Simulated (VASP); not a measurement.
Wanted: the native input for a VASP 6.6.1 run.

```
Task                   : single point
Functional             : PBEsol
Potentials or basis    : VASP PAW PBE potentials, release 64 (Lu)
Cutoff                 : 520 eV
k mesh                 : 13 × 13 × 8
Occupations            : fermi-dirac, width 0.03 eV
Spin                   : no spin polarisation
Dipole correction      : no
Further INCAR settings : ALGO = Normal; EDIFF = 1e-06; NBANDS = 32
```

The structure of Lu lies in POSCAR:

```
Lu
1.0
    3.4981600094      0.0000000000      0.0000000000
   -1.7490800047      3.0294954348      0.0000000000
    0.0000000000      0.0000000000      5.5479824696
Lu
2
Direct
    0.3333333333      0.6666666667      0.2500000000
    0.6666666667      0.3333333333      0.7500000000
```

The input as run:

INCAR

```
SYSTEM = Lu
ALGO = Normal ; EDIFF = 1E-6
ENCUT = 520 ; GGA = PS
ISIF = 2 ; ISMEAR = -1
LASPH = .TRUE. ; LCHARG = .FALSE.
LREAL = .FALSE. ; LWAVE = .FALSE.
NBANDS = 32 ; NELM = 60
PREC = Accurate ; SIGMA = 0.03
```

KPOINTS

```
k-points
0
G
  13 13 8
  0 0 0
```

Potentials or basis: VASP PAW PBE potentials, release 64 (Lu).

Command:

```bash
$ cat potpaw_PBE.64/Lu/POTCAR > POTCAR
$ mpirun -np 1 vasp_std > vasp.out
```

Results of the run:

```json
{
 "Pressure": "-2.9 GPa",
 "Band gap on the k mesh": "zero (bands 25 and 26 overlap by 1.73 eV)"
}
```

Caveat: the PAW data sets were made with another functional, which shifts forces and pressure a little; spin-orbit coupling is left out, which moves the levels of the heavy elements.

It took 96 s on 1 thread of Intel(R) Xeon(R) 6975P-C (Granite Rapids), on a shared host, peak memory 0.3 GiB.
